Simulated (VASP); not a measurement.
# RaSi in VASP: notebook

The runs below take RaSi through single point, with r2SCAN, PBE.

Everything below comes from runs of VASP 6.6.1. Logs are shortened: lines on timing, memory, paths and dates and some standing lists are left out, and cuts for length are marked.

## Step 1: The cell of the first run

The structure is cubic, space group Pm-3m (No. 221). The conventional cell has a = 4.122 Å, b = 4.122 Å, c = 4.122 Å, α = 90.00°, β = 90.00°, γ = 90.00°. Within 4.7 Å of Ra (site symmetry m-3m) lie 8 Si at 3.57 Å and 6 Ra at 4.12 Å. Si (site symmetry m-3m) has 8 Ra at 3.57 Å and 6 Si at 4.12 Å within 4.7 Å.

## Step 2: Single point, r2SCAN

POSCAR reads:

```
RaSi
1.0
    4.1224972519      0.0000000000      0.0000000000
    0.0000000000      4.1224972519      0.0000000000
    0.0000000000      0.0000000000      4.1224972519
Ra Si
1 1
Direct
    0.0000000000      0.0000000000      0.0000000000
    0.5000000000      0.5000000000      0.5000000000
```

INCAR.step1 reads:

```
ALGO = Normal ; EDIFF = 1E-5
ENCUT = 550 ; GGA = PE
GGA_COMPAT = False ; ISMEAR = 0
LASPH = True ; LCHARG = False
LREAL = False ; LWAVE = True
NBANDS = 14 ; NELM = 120
PREC = Accurate ; SIGMA = 0.05
```

INCAR.step2 reads:

```
ALGO = Normal ; EDIFF = 1E-6
ENCUT = 550 ; GGA_COMPAT = False
ISIF = 2 ; ISMEAR = 0
ISTART = 1 ; LASPH = True
LCHARG = False ; LMIXTAU = True
LREAL = False ; LWAVE = False
METAGGA = R2SCAN ; NBANDS = 14
NELM = 120 ; PREC = Accurate
SIGMA = 0.05
```

KPOINTS reads:

```
k-points
0
Gamma
  8 8 8
```

Potentials or basis: VASP PAW PBE potentials, release 64 (Ra_sv, Si).

On the command line:

```
$ cat potpaw_PBE.64/Ra_sv/POTCAR potpaw_PBE.64/Si/POTCAR > POTCAR
$ cp INCAR.step1 INCAR
$ mpirun -np 1 vasp_std > vasp.out
$ cp INCAR.step2 INCAR
$ mpirun -np 1 vasp_std > vasp.out
```

OUTCAR:

```text
EDIFF = 1E-6
   ENCUT = 550
   ISIF = 2
   ISMEAR = 0
   ISTART = 1
   LASPH = True
   LREAL = False
   METAGGA = R2SCAN
   NELM = 120
   PREC = Accurate

 ion  position               nearest neighbor table
   1  0.000  0.000  0.000-
   2  0.500  0.500  0.500-

  LATTYP: Found a simple cubic cell.
 ALAT       =     4.1224972519

  Lattice vectors:

 A1 = (   4.1224972519,   0.0000000000,   0.0000000000)
 A2 = (   0.0000000000,   4.1224972519,   0.0000000000)
 A3 = (   0.0000000000,   0.0000000000,   4.1224972519)

Analysis of symmetry for initial positions (statically):
=====================================================================
 Subroutine PRICEL returns:
 Original cell was already a primitive cell.

 Routine SETGRP: Setting up the symmetry group for a
 simple cubic supercell.

 Subroutine GETGRP returns: Found 48 space group operations
 (whereof 48 operations were pure point group operations)
 out of a pool of 48 trial point group operations.

The static configuration has the point symmetry O_h .

Analysis of symmetry for dynamics (positions and initial velocities):
=====================================================================
 Subroutine PRICEL returns:
 Original cell was already a primitive cell.

 Routine SETGRP: Setting up the symmetry group for a
 simple cubic supercell.

 Subroutine GETGRP returns: Found 48 space group operations
 (whereof 48 operations were pure point group operations)
 out of a pool of 48 trial point group operations.

The dynamic configuration has the point symmetry O_h .

 Subroutine INISYM returns: Found 48 space group operations
 (whereof 48 operations are pure point group operations),
 and found     1 'primitive' translations

----------------------------------------------------------------------------------------

                                     Primitive cell

  volume of cell :      70.0618

  direct lattice vectors                    reciprocal lattice vectors
     4.122497252  0.000000000  0.000000000     0.242571417  0.000000000  0.000000000
     0.000000000  4.122497252  0.000000000     0.000000000  0.242571417  0.000000000
     0.000000000  0.000000000  4.122497252     0.000000000  0.000000000  0.242571417

  length of vectors
     4.122497252  4.122497252  4.122497252     0.242571417  0.242571417  0.242571417

  position of ions in fractional coordinates (direct lattice)
[... 88 lines left out ...]
   TEBEG  =    0.0;   TEEND  =   0.0 temperature during run
   PSTRESS=    0.0 pullay stress
   NELECT =      14.0000    total number of electrons
   NUPDOWN=      -1.0000    fix difference up-down
   EMIN   =  10.00;   EMAX   =-10.00  energy-range for DOS
   EFERMI =   0.00;   METHOD = LEGACY
   ISMEAR =     0;   SIGMA  =   0.05  broadening in eV -4-tet -1-fermi 0-gaus
   EFERMI_NEDOS =   21; number of points for ismear=-14 and -15
   IALGO  =     38    algorithm
   IMIX   =      4    mixing-type and parameters
     AMIX     =   0.40;   BMIX     =  1.00
     AMIX_MAG =   1.60;   BMIX_MAG =  1.00
  volume/ion in A,a.u.               =      35.03       236.40
  Fermi-wavevector in a.u.,A,eV,Ry     =   0.957100  1.808656 12.463476  0.916040
  Thomas-Fermi vector in A             =   2.086087
   LORBIT       =      0    0 simple, 1 ext, 2 COOP (PROOUT), +10 PAW based schemes
   METAGGA = R2SCAN    functional components
   LHFCALC =     F    Hartree Fock is set to
   AEXX    =    0.0000 exact exchange contribution
   IVDW    =     0    specifies the selected vdW correction
   LEPSILON=     F    determine dielectric tensor
   LRPA    =     F    only Hartree local field effects (RPA)
 non-spin polarized calculation
 Gauss-broadening in eV      SIGMA  =   0.05
  energy-cutoff  :      550.00
  volume of cell :       70.06
 maximum number of plane-waves:      2103
 NGX is ok and might be reduce to    32
   NGX = 15   NGY = 15   NGZ = 15

 number of electron      13.9999998 magnetization

 Free energy of the ion-electron system (eV)
  ---------------------------------------------------
  ext. energy  EPLUGINS =         0.00000000
  ---------------------------------------------------
  free energy    TOTEN  =       -73.04767674 eV

  energy without entropy =      -73.04560943  energy(sigma->0) =      -73.04664309

 E-fermi :   4.3301     XC(G=0):  -9.5030

 val. band max:        4.3212569115   @ k =   0.1250   0.0000   0.0000
 cond. band min:       4.3811413175   @ k =   0.5000   0.1250   0.0000
 fundamental gap:      0.0598844060
 Fermi energy:         4.3301469306

 k-point     1 :       0.0000    0.0000    0.0000
  band No.  band energies     occupation
      1     -26.3541      2.00000
      2      -7.4578      2.00000
      3      -7.4578      2.00000
      4      -7.4578      2.00000
      5      -3.6394      2.00000
      6       5.2658      0.00000
      7       5.2658      0.00000
      8       5.5229      0.00000
      9       5.5229      0.00000
     10       5.5229      0.00000
     11       8.6215      0.00000
     12      10.5554      0.00000
     13      10.5554      0.00000
     14      10.5554      0.00000
[... 377 lines left out ...]
      1     -26.2745      2.00000
      2      -8.2255      2.00000
      3      -8.0687      2.00000
      4      -7.3967      2.00000
      5      -2.4057      2.00000
      6       3.0529      2.00000
      7       3.3319      2.00000
      8       4.9228      0.00000
      9       6.3891      0.00000
     10       8.4068      0.00000
     11       8.5566      0.00000
     12       9.8278      0.00000
     13      10.9696      0.00000
     14      12.0087      0.00000

 [... further k-points ...]

------------------------ aborting loop because EDIFF is reached ----------------------------------------

  FORCE on cell =-STRESS in cart. coord.  units (eV):
  Direction    XX          YY          ZZ          XY          YZ          ZX
  --------------------------------------------------------------------------------------
  -------------------------------------------------------------------------------------
  Total        0.1052328      0.1052328      0.1052328      0.0000000      0.0000000      0.0000000
  in kB        2.4064705      2.4064705      2.4064705      0.0000000      0.0000000      0.0000000
  external PRESSURE =       2.4064705 kB  Pullay stress =       0.0000000 kB

 VOLUME and BASIS-vectors are now :
 -----------------------------------------------------------------------------
  energy-cutoff  :      550.00
  volume of cell :       70.06
      direct lattice vectors                 reciprocal lattice vectors
     4.122497252  0.000000000  0.000000000     0.242571417  0.000000000  0.000000000
     0.000000000  4.122497252  0.000000000     0.000000000  0.242571417  0.000000000
     0.000000000  0.000000000  4.122497252     0.000000000  0.000000000  0.242571417

 POSITION                                       TOTAL-FORCE (eV/Angst)
 -----------------------------------------------------------------------------------
      0.00000      0.00000      0.00000         0.000000      0.000000      0.000000
      2.06125      2.06125      2.06125         0.000000      0.000000      0.000000
 -----------------------------------------------------------------------------------
    total drift:                                0.000000      0.000000      0.000000

  FREE ENERGIE OF THE ION-ELECTRON SYSTEM (eV)
  ---------------------------------------------------
  free  energy   TOTEN  =       -73.0476767366 eV

  energy  without entropy=      -73.0456094339  energy(sigma->0) =      -73.04664309
```

It took 3 min on 1 thread of Intel Xeon 8259CL, shared host; peak memory 0.22 GiB.

What came out:

* Free energy: -73.0477 eV
* Pressure: 0.2 GPa
* Band gap on the k mesh: zero (bands 7 and 8 overlap by 3.40 eV)

Caveat: the PAW data sets were made with another functional, which shifts forces and pressure a little; spin-orbit coupling is left out, which moves the levels of the heavy elements.

## Step 3: Single point, PBE (atom 1 (Ra) moved 0.12 Å along y)

INCAR reads:

```
PREC = Accurate
ENCUT = 500
EDIFF = 1E-6
ISMEAR = 0
SIGMA = 0.05
LREAL = False
LASPH = True
NELM = 120
ALGO = Normal
ISIF = 2
LWAVE = False
LCHARG = True
GGA = PE
LELF = True
LVHAR = True
NBANDS = 14
GGA_COMPAT = False
```

KPOINTS reads:

```
regular mesh
0
Gamma
  8 8 8
```

Changes to POSCAR since step 2:

```diff
@@ -8,3 +8,3 @@
 Direct
-    0.0000000000      0.0000000000      0.0000000000
+    0.0000000000      0.0291085700      0.0000000000
     0.5000000000      0.5000000000      0.5000000000
```

Potentials or basis: VASP PAW PBE potentials, release 64 (Ra_sv, Si).

On the command line:

```
$ cat potpaw_PBE.64/Ra_sv/POTCAR potpaw_PBE.64/Si/POTCAR > POTCAR
$ mpirun -np 1 vasp_std > vasp.out
```

OUTCAR:

```text
PREC = Accurate
   ENCUT = 500
   EDIFF = 1E-6
   ISMEAR = 0
   LREAL = False
   LASPH = True
   NELM = 120
   ISIF = 2
   GGA = PE

 ion  position               nearest neighbor table
   1  0.000  0.029  0.000-
   2  0.500  0.500  0.500-

  LATTYP: Found a simple cubic cell.
 ALAT       =     4.1224972519

  Lattice vectors:

 A1 = (   4.1224972519,   0.0000000000,   0.0000000000)
 A2 = (   0.0000000000,   4.1224972519,   0.0000000000)
[... 591 lines left out ...]
 [... further k-points ...]

------------------------ aborting loop because EDIFF is reached ----------------------------------------

  FORCE on cell =-STRESS in cart. coord.  units (eV):
  Direction    XX          YY          ZZ          XY          YZ          ZX
  --------------------------------------------------------------------------------------
  -------------------------------------------------------------------------------------
  Total        0.0446962      0.0289936      0.0446962      0.0000000      0.0000000      0.0000000
  in kB        1.0221155      0.6630284      1.0221155      0.0000000      0.0000000      0.0000000
  external PRESSURE =       0.9024198 kB  Pullay stress =       0.0000000 kB

 VOLUME and BASIS-vectors are now :
 -----------------------------------------------------------------------------
  energy-cutoff  :      500.00
  volume of cell :       70.06
      direct lattice vectors                 reciprocal lattice vectors
     4.122497252  0.000000000  0.000000000     0.242571417  0.000000000  0.000000000
     0.000000000  4.122497252  0.000000000     0.000000000  0.242571417  0.000000000
     0.000000000  0.000000000  4.122497252     0.000000000  0.000000000  0.242571417

 POSITION                                       TOTAL-FORCE (eV/Angst)
 -----------------------------------------------------------------------------------
      0.00000      0.12000      0.00000         0.000000     -0.237975     -0.000000
      2.06125      2.06125      2.06125        -0.000000      0.237975      0.000000
 -----------------------------------------------------------------------------------
    total drift:                               -0.000000     -0.000181     -0.000000

  FREE ENERGIE OF THE ION-ELECTRON SYSTEM (eV)
  ---------------------------------------------------
  free  energy   TOTEN  =        -6.4715212272 eV

  energy  without entropy=       -6.4694204393  energy(sigma->0) =       -6.47047083
```

OSZICAR:

```text
N       E                     dE             d eps       ncg     rms          rms(c)
DAV:   1     0.750011170817E+02    0.75001E+02   -0.51931E+03  2100   0.817E+02
DAV:   2    -0.635845761942E-01   -0.75065E+02   -0.71275E+02  2544   0.163E+02
DAV:   3    -0.634409034799E+01   -0.62805E+01   -0.61912E+01  2996   0.486E+01
DAV:   4    -0.652716557763E+01   -0.18308E+00   -0.18285E+00  3270   0.101E+01
DAV:   5    -0.653415085721E+01   -0.69853E-02   -0.69850E-02  3292   0.152E+00    0.110E+01
DAV:   6    -0.648004387467E+01    0.54107E-01   -0.64093E-02  2766   0.128E+00    0.684E+00
DAV:   7    -0.647237954670E+01    0.76643E-02   -0.10237E-01  2694   0.164E+00    0.827E-01
DAV:   8    -0.647158503287E+01    0.79451E-03   -0.18381E-02  2712   0.792E-01    0.373E-01
DAV:   9    -0.647158542941E+01   -0.39653E-06   -0.11276E-03  3164   0.211E-01    0.408E-01
DAV:  10    -0.647151699322E+01    0.68436E-04   -0.17681E-04  2660   0.905E-02    0.115E-01
DAV:  11    -0.647152215613E+01   -0.51629E-05   -0.49640E-05  2914   0.440E-02    0.127E-01
DAV:  12    -0.647152122720E+01    0.92894E-06   -0.67913E-06  2762   0.153E-02
   1 F= -.64715212E+01 E0= -.64704708E+01  d E =-.210079E-02
```

Run time: 79 s. Hardware: 1 thread of Intel Xeon 8259CL, shared host; peak memory 0.24 GiB.

What came out:

- Free energy: -6.4715 eV
- Pressure: 0.1 GPa
- Largest force: 0.238 eV/Å
- Band gap on the k mesh: zero (bands 7 and 8 overlap by 3.01 eV)

Forces on the atoms (eV/Å):
```
Ra   0.000 -0.238  0.000
Si   0.000  0.238  0.000
```

Caveat: the cell differs from its parent crystal (atom 1 (Ra) moved 0.12 Å along y); spin-orbit coupling is left out, which moves the levels of the heavy elements.

(Part 1 of 2 ends here.)

The gap in the log of VASP goes by the Fermi energy; the results here count the filled bands.